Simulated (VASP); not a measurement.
# BiTe (R-3m) in VASP: further runs

BiTe is run at these levels: LDA, PBE; tasks: vibrations by perturbation theory, elastic constants.

All numbers are computed with VASP 6.6.1; they aren't measurements. Logs are shortened: lines on timing, memory, paths and dates and some standing lists are left out, and cuts for length are marked.

## (1) The cell of the first run

The structure is trigonal, space group R-3m (No. 166). Conventional cell: a = 4.845 Å, b = 4.845 Å, c = 9.952 Å, α = 90.00°, β = 90.00°, γ = 120.00°. Bi (site symmetry -3m) has 6 Te at 3.25 Å and 6 Bi at 4.34 Å within 4.4 Å. Within 4.4 Å of Te (site symmetry -3m) lie 6 Bi at 3.25 Å and 6 Te at 4.34 Å.

## (2) Vibrations by perturbation theory, LDA

INCAR reads:

```
  PREC = Accurate
  ENCUT = 520
  EDIFF = 1E-8
  ISMEAR = -1
  SIGMA = 0.05
  LREAL = False
  LASPH = True
  NELM = 80
  ALGO = Normal
  ISIF = 2
  LWAVE = False
  LCHARG = True
  IBRION = 8
  NSW = 1
```

KPOINTS reads:

```
regular mesh
0
Gamma
  5 5 5
```

POSCAR reads:

```
BiTe
1.0
    2.4227077728      1.3987509848      3.3172919545
   -2.4227077728      1.3987509848      3.3172919545
    0.0000000000     -2.7975019696      3.3172919545
Bi Te
1 1
Direct
    0.5000000000      0.5000000000      0.5000000000
    0.0000000000      0.0000000000      0.0000000000
```

Potentials or basis: VASP PAW LDA potentials, release 64 (Bi_d, Te).

On the command line:

```bash
$ cat potpaw_LDA.64/Bi_d/POTCAR potpaw_LDA.64/Te/POTCAR > POTCAR
$ mpirun -np 1 vasp_std > vasp.out
```

OUTCAR:

```text
PREC = Accurate
   ENCUT = 520
   EDIFF = 1E-8
   ISMEAR = -1
   LREAL = False
   LASPH = True
   NELM = 80
   ISIF = 2
   IBRION = 8
   NSW = 1

 ion  position               nearest neighbor table
   1  0.500  0.500  0.500-   2 3.25   2 3.25   2 3.25   2 3.25   2 3.25   2 3.25
   2  0.000  0.000  0.000-   1 3.25   1 3.25   1 3.25   1 3.25   1 3.25   1 3.25

  LATTYP: Found a trigonal (rhomboedric) cell.
 ALAT       =     4.3394058558
 COS(alpha) =     0.3765932224

  Lattice vectors:

 A1 = (   2.4227077728,   1.3987509848,   3.3172919545)
 A2 = (  -2.4227077728,   1.3987509848,   3.3172919545)
 A3 = (   0.0000000000,  -2.7975019696,   3.3172919545)

Analysis of symmetry for initial positions (statically):
=====================================================================
 Subroutine PRICEL returns:
 Original cell was already a primitive cell.

 Routine SETGRP: Setting up the symmetry group for a
 trigonal (rhombohedral) supercell.

 Subroutine GETGRP returns: Found 12 space group operations
 (whereof 12 operations were pure point group operations)
 out of a pool of 12 trial point group operations.

The static configuration has the point symmetry D_3d.

Analysis of symmetry for dynamics (positions and initial velocities):
=====================================================================
 Subroutine PRICEL returns:
 Original cell was already a primitive cell.

 Routine SETGRP: Setting up the symmetry group for a
 trigonal (rhombohedral) supercell.

 Subroutine GETGRP returns: Found 12 space group operations
 (whereof 12 operations were pure point group operations)
 out of a pool of 12 trial point group operations.

The dynamic configuration has the point symmetry D_3d.

 Subroutine INISYM returns: Found 12 space group operations
 (whereof 12 operations are pure point group operations),
 and found     1 'primitive' translations

----------------------------------------------------------------------------------------

                                     Primitive cell

  volume of cell :      67.4491

  direct lattice vectors                    reciprocal lattice vectors
     2.422707773  1.398750985  3.317291954     0.206380648  0.119153923  0.100483568
    -2.422707773  1.398750985  3.317291954    -0.206380648  0.119153923  0.100483568
     0.000000000 -2.797501970  3.317291954     0.000000000 -0.238307845  0.100483568

  length of vectors
     4.339405856  4.339405856  4.339405856     0.258626326  0.258626326  0.258626326

  position of ions in fractional coordinates (direct lattice)
     0.500000000  0.500000000  0.500000000
     0.000000000  0.000000000  0.000000000

  ion indices of the primitive-cell ions
   primitive index   ion index
                 1           1
                 2           2

----------------------------------------------------------------------------------------

 KPOINTS: regular mesh

Automatic generation of k-mesh.
 Grid dimensions read from file:
 generate k-points for:    5    5    5

 Generating k-lattice:

  Cartesian coordinates                     Fractional coordinates (reciprocal lattice)
     0.041276130  0.023830785  0.020096714     0.200000000 -0.000000000  0.000000000
    -0.041276130  0.023830785  0.020096714    -0.000000000  0.200000000  0.000000000
     0.000000000 -0.047661569  0.020096714     0.000000000  0.000000000  0.200000000

  Length of vectors
     0.051725265  0.051725265  0.051725265

  Shift w.r.t. Gamma in fractional coordinates (k-lattice)
     0.000000000  0.000000000  0.000000000

 Subroutine IBZKPT returns following result:
 ===========================================

[... 75 lines left out ...]
 maximum number of plane-waves:      1825
   NGX = 17   NGY = 17   NGZ = 17

--------------------------------------- Ionic step        1  -------------------------------------------

 number of electron      20.9999996 magnetization

 Free energy of the ion-electron system (eV)
  ---------------------------------------------------
  ext. energy  EPLUGINS =         0.00000000
  ---------------------------------------------------
  free energy    TOTEN  =        -8.48635275 eV

  energy without entropy =       -8.47320898  energy(sigma->0) =       -8.47978086

 E-fermi :   6.3680     XC(G=0):  -9.7137

 val. band max:        6.3641725016   @ k =  -0.4000   0.4000   0.4000
 cond. band min:       6.3775779959   @ k =  -0.2000   0.2000   0.0000
 fundamental gap:      0.0134054943
 Fermi energy:         6.3680258900

 k-point     1 :       0.0000    0.0000    0.0000
  band No.  band energies     occupation
      1     -16.6786      2.00000
      2     -16.6786      2.00000
      3     -16.6685      2.00000
      4     -16.6685      2.00000
      5     -16.6683      2.00000
      6      -7.0336      2.00000
      7      -1.8594      2.00000
      8       3.5611      2.00000
      9       3.5611      2.00000
     10       4.8682      2.00000
     11       8.2921      0.00000
     12       8.9319      0.00000
     13       8.9319      0.00000
     14      10.5450      0.00000
[... 294 lines left out ...]
      3     -16.6695      2.00000
      4     -16.6595      2.00000
      5     -16.6586      2.00000
      6      -4.8141      2.00000
      7      -4.3554      2.00000
      8       2.1231      2.00000
      9       3.3933      2.00000
     10       3.5430      2.00000
     11       6.1136      1.98774
     12       6.3642      1.03851
     13       8.1562      0.00000
     14      13.1249      0.00000

------------------------ aborting loop because EDIFF is reached ----------------------------------------

  FORCE on cell =-STRESS in cart. coord.  units (eV):
  Direction    XX          YY          ZZ          XY          YZ          ZX
  --------------------------------------------------------------------------------------
  -------------------------------------------------------------------------------------
  Total       -1.6056471     -1.6056471     -1.3041434      0.0000000     -0.0000000      0.0000000
  in kB      -38.1403171    -38.1403171    -30.9784395      0.0000000     -0.0000000      0.0000000
  external PRESSURE =     -35.7530246 kB  Pullay stress =       0.0000000 kB

 VOLUME and BASIS-vectors are now :
 -----------------------------------------------------------------------------
  energy-cutoff  :      520.00
  volume of cell :       67.45
      direct lattice vectors                 reciprocal lattice vectors
     2.422707773  1.398750985  3.317291954     0.206380648  0.119153923  0.100483568
    -2.422707773  1.398750985  3.317291954    -0.206380648  0.119153923  0.100483568
     0.000000000 -2.797501970  3.317291954     0.000000000 -0.238307845  0.100483568

 POSITION                                       TOTAL-FORCE (eV/Angst)
 -----------------------------------------------------------------------------------
      0.00000      0.00000      4.97594        -0.000000      0.000000      0.000000
      0.00000      0.00000      0.00000         0.000000     -0.000000     -0.000000
 -----------------------------------------------------------------------------------
    total drift:                               -0.000000      0.000000     -0.000000

  FREE ENERGIE OF THE ION-ELECTRON SYSTEM (eV)
  ---------------------------------------------------
  free  energy   TOTEN  =        -8.4863527514 eV

  energy  without entropy=       -8.4732089754  energy(sigma->0) =       -8.47978086

[... ionic steps 2 to 3 ...]

--------------------------------------- Ionic step        4  -------------------------------------------

------------------------ aborting loop because EDIFF is reached ----------------------------------------
[... 11 lines left out ...]
[... ionic steps 8 to 8 ...]

--------------------------------------- Ionic step        9  -------------------------------------------

 Free energy of the ion-electron system (eV)
  ---------------------------------------------------
  ---------------------------------------------------
  free energy    TOTEN  =        -0.04672785 eV

  energy without entropy =       -0.04672785

------------------------ aborting loop because EDIFF is reached ----------------------------------------

 INTERNAL STRAIN TENSOR  FOR ION    2  DIRECTION 3   (eV/Angst):
 -----------------------------------------------------------------------------
     0.01300  0.00000  0.00000
     0.00000  0.01300  0.00000
     0.00000 -0.00000 -0.00406

 INTERNAL STRAIN TENSOR FOR ION    2 for displacements in x,y,z  (eV/Angst):
          X           Y           Z          XY          YZ          ZX
  --------------------------------------------------------------------------------
  x     0.00000     0.00000     0.00000     0.00000     0.00000     0.00000
  y     0.00000     0.00000     0.00000     0.00000     0.00000     0.00000
  z     0.00000     0.00000     0.00000     0.00000     0.00000     0.00000

 SECOND DERIVATIVES (NOT SYMMETRIZED)
 ------------------------------------
               1X          1Y          1Z          2X          2Y          2Z
  1X    -1.971115    0.000000    0.000000    1.971115    0.000000    0.000000
  1Y     0.000000   -1.971115    0.000000    0.000000    1.971115   -0.000000
  1Z     0.000000    0.000000   -1.961044    0.000000    0.000000    1.961044
  2X     2.001935    0.000000    0.000000   -2.001935    0.000000   -0.000000
  2Y     0.000000    2.001935   -0.000000    0.000000   -2.001935    0.000000
  2Z     0.000000    0.000000    1.990301    0.000000    0.000000   -1.990301

 Eigenvectors and eigenvalues of the dynamical matrix
 ----------------------------------------------------

   1 f  =    2.477845 THz    15.568759 2PiTHz   82.652011 cm-1    10.247539 meV
             X         Y         Z           dx          dy          dz
      0.000000  0.000000  4.975938     0.000000   -0.612753   -0.000000
      0.000000  0.000000  0.000000     0.000000    0.790275    0.000000
[... 21 lines left out ...]
   6 f/i=    0.009308 THz     0.058484 2PiTHz    0.310481 cm-1     0.038495 meV
             X         Y         Z           dx          dy          dz
      0.000000  0.000000  4.975938    -0.721379    0.322716   -0.000000
      0.000000  0.000000  0.000000    -0.559334    0.250223    0.000000

--------------------------------------------------------------------------------------------------------

 ELASTIC MODULI CONTR FROM IONIC RELAXATION (kBar)
 Direction    XX          YY          ZZ          XY          YZ          ZX
 --------------------------------------------------------------------------------
 XX           0.0000      0.0000      0.0000      0.0000      0.0000      0.0000
 YY           0.0000      0.0000      0.0000      0.0000      0.0000      0.0000
 ZZ           0.0000      0.0000      0.0000      0.0000      0.0000      0.0000
 XY           0.0000      0.0000      0.0000      0.0000      0.0000      0.0000
 YZ           0.0000      0.0000      0.0000      0.0000      0.0000      0.0000
 ZX           0.0000      0.0000      0.0000      0.0000      0.0000      0.0000
 --------------------------------------------------------------------------------
```

It took 70 s on 1 thread of Intel Xeon 6975P-C (Granite Rapids), shared host; peak memory 0.26 GiB.

What came out:

| Property | Result |
| --- | --- |
| Highest phonon frequency at Γ, LO-TO splitting left out | 83 cm⁻¹ |

Phonon frequencies in cm⁻¹ (negative: imaginary):
| q point | frequencies |
| --- | --- |
| (0.000, 0.000, 0.000) | 0 0 0 82 83 83 |

Caveat: the cell stands under pressure or tension, which shifts response properties; spin-orbit coupling is left out, which moves the levels of the heavy elements.

## (3) Elastic constants, LDA

INCAR reads:

```
PREC     = Accurate       # precision mode
ENCUT    = 600            # plane-wave cutoff, eV
EDIFF    = 1E-8           # SCF threshold, eV
ISMEAR   = -1             # smearing method
SIGMA    = 0.05           # smearing width, eV
LREAL    = False          # projectors in reciprocal space
LASPH    = True           # aspherical terms in the spheres
NELM     = 100            # most SCF steps
ALGO     = Normal         # electronic algorithm
ISIF     = 3              # what is computed and relaxed
LWAVE    = False          # write WAVECAR
LCHARG   = False          # write CHGCAR
GGA      = CA             # functional
IBRION   = 6              # ionic algorithm
NFREE    = 2            
POTIM    = 0.015          # step
NSW      = 1              # ionic steps
```

KPOINTS is that of step 2.

POSCAR is that of step 2.

Potentials or basis: VASP PAW LDA potentials, release 64 (Bi_d, Te).

On the command line:

```bash
$ cat potpaw_LDA.64/Bi_d/POTCAR potpaw_LDA.64/Te/POTCAR > POTCAR
$ mpirun -np 1 vasp_std > vasp.out
```

It took 4.4 min on 1 thread of Intel Xeon 6975P-C (Granite Rapids), shared host; peak memory 0.28 GiB.

Results (log left out):

- Voigt bulk modulus: 42 GPa
- Highest phonon frequency at Γ, LO-TO splitting left out: 83 cm⁻¹

Phonon frequencies in cm⁻¹ (negative: imaginary):
```tsv
q point	frequencies
(0.000, 0.000, 0.000)	0 0 0 83 83 83
```

Elastic tensor in Voigt notation (GPa, in the Cartesian axes of the cell as first typed):
```
 77  32  32 -23   0   0
 32  77  32  23   0   0
 32  32  32   0   0   0
-23  23   0  38   0   0
  0   0   0   0  38 -23
  0   0   0   0 -23  22
```

Clamped-ion elastic tensor (GPa):
```
 77  32  32 -23   0   0
 32  77  32  23   0   0
 32  32  32   0   0   0
-23  23   0  38   0   0
  0   0   0   0  38 -23
  0   0   0   0 -23  22
```

Note on the elastic constants: the pressures along x, y and z are −3.8, −3.8 and −3.1 GPa, from the first "in kB" line of OUTCAR. That line isn't among those quoted here. By the convention of its IBRION = 6 tables, VASP leaves the pressure out of the nine constants of the upper-left block (C11, C12, …, C33). The slopes of stress against strain, which give the moduli and decide stability, include it. So each of those nine had the mean of the pressures along its two axes added, and the others, such as C44, are unchanged. For a stress that isn't hydrostatic this is approximate, and the constants may still be off by about 0.72 GPa. That makes C11 77 GPa in place of 81, and the Voigt bulk modulus 42 GPa in place of 46.

Caveat: the cell is under stress, which shifts elastic constants; spin-orbit coupling is left out, which moves the levels of the heavy elements.

## (4) Vibrations by perturbation theory, PBE

INCAR reads:

```
SYSTEM = BiTe
  PREC = Accurate
  ENCUT = 520
  EDIFF = 1E-8
  ISMEAR = -1
  SIGMA = 0.05
  LREAL = .False.
  LASPH = .True.
  NELM = 80
  ALGO = Normal
  ISIF = 2
  LWAVE = .False.
  LCHARG = .False.
  GGA = PE
  IBRION = 8
  NSW = 1
```

KPOINTS reads:

```
Automatic mesh
0
Gamma
  5 5 5
  0 0 0
```

POSCAR is that of step 3.

Potentials or basis: VASP PAW PBE potentials, release 64 (Bi_d, Te).

On the command line:

```bash
$ cat potpaw_PBE.64/Bi_d/POTCAR potpaw_PBE.64/Te/POTCAR > POTCAR
$ mpirun -np 1 vasp_std > vasp.out
```

OUTCAR:

```text
SYSTEM = BiTe
   PREC = Accurate
   ENCUT = 520
   EDIFF = 1E-8
   ISMEAR = -1
   LREAL = .False.
   LASPH = .True.
   NELM = 80
   ISIF = 2
   GGA = PE
   IBRION = 8
   NSW = 1

 ion  position               nearest neighbor table
   1  0.500  0.500  0.500-   2 3.25   2 3.25   2 3.25   2 3.25   2 3.25   2 3.25
   2  0.000  0.000  0.000-   1 3.25   1 3.25   1 3.25   1 3.25   1 3.25   1 3.25

  LATTYP: Found a trigonal (rhomboedric) cell.
 ALAT       =     4.3394058558
 COS(alpha) =     0.3765932224

  Lattice vectors:

[... 579 lines left out ...]
               1X          1Y          1Z          2X          2Y          2Z
  1X    -2.362569    0.000000    0.000000    2.362569    0.000000    0.000000
  1Y     0.000000   -2.362569    0.000000    0.000000    2.362569   -0.000000
  1Z     0.000000    0.000000   -2.148920    0.000000    0.000000    2.148920
  2X     2.389854    0.000000    0.000000   -2.389854    0.000000    0.000000
  2Y     0.000000    2.389854   -0.000000    0.000000   -2.389854    0.000000
  2Z     0.000000    0.000000    2.176685    0.000000    0.000000   -2.176685

 Eigenvectors and eigenvalues of the dynamical matrix
 ----------------------------------------------------

   1 f  =    2.709334 THz    17.023250 2PiTHz   90.373666 cm-1    11.204901 meV
             X         Y         Z           dx          dy          dz
      0.000000  0.000000  4.975938     0.000000   -0.613523   -0.000000
      0.000000  0.000000  0.000000    -0.000000    0.789677    0.000000
[... 21 lines left out ...]
   6 f/i=    0.008038 THz     0.050501 2PiTHz    0.268103 cm-1     0.033241 meV
             X         Y         Z           dx          dy          dz
      0.000000  0.000000  4.975938     0.000000    0.000000    0.789878
      0.000000  0.000000  0.000000    -0.000000    0.000000    0.613264

--------------------------------------------------------------------------------------------------------

 ELASTIC MODULI CONTR FROM IONIC RELAXATION (kBar)
 Direction    XX          YY          ZZ          XY          YZ          ZX
 --------------------------------------------------------------------------------
 XX           0.0000      0.0000      0.0000      0.0000      0.0000      0.0000
 YY           0.0000      0.0000      0.0000      0.0000      0.0000      0.0000
 ZZ           0.0000      0.0000      0.0000      0.0000      0.0000      0.0000
 XY           0.0000      0.0000      0.0000      0.0000      0.0000      0.0000
 YZ           0.0000      0.0000      0.0000      0.0000      0.0000      0.0000
 ZX           0.0000      0.0000      0.0000      0.0000      0.0000      0.0000
 --------------------------------------------------------------------------------
```

OSZICAR:

```text
N       E                     dE             d eps       ncg     rms          rms(c)
DAV:   1     0.155701403402E+03    0.15570E+03   -0.10092E+04   532   0.145E+03
DAV:   2     0.371322464503E+01   -0.15199E+03   -0.15028E+03   562   0.356E+02
DAV:   3    -0.693515261648E+01   -0.10648E+02   -0.10295E+02   682   0.998E+01
DAV:   4    -0.721510976846E+01   -0.27996E+00   -0.27975E+00   636   0.181E+01
[... 75 lines left out ...]
RMM:   5    -0.457342739213E-01   -0.16674E-04   -0.28246E-06  1021   0.117E-02    0.502E-03
RMM:   6    -0.457460449981E-01   -0.11771E-04   -0.54129E-07   951   0.516E-03    0.803E-04
RMM:   7    -0.457437476620E-01    0.22973E-05    0.72223E-08   977   0.119E-03    0.300E-04
RMM:   8    -0.457427493799E-01    0.99828E-06    0.30565E-07   967   0.574E-04    0.154E-04
RMM:   9    -0.457427541067E-01   -0.47268E-08    0.60863E-08  1072   0.153E-04    0.808E-05
 Linear response finished
```

It took 4.5 min on 1 thread of Intel Xeon 8259CL, shared host; peak memory 0.29 GiB.

What came out:

```
Highest phonon frequency at Γ, LO-TO splitting left out : 90 cm⁻¹
```

Phonon frequencies in cm⁻¹ (negative: imaginary):
| q point | frequencies |
| --- | --- |
| (0.000, 0.000, 0.000) | 0 0 0 86 90 90 |

Caveat: spin-orbit coupling is left out, which moves the levels of the heavy elements.
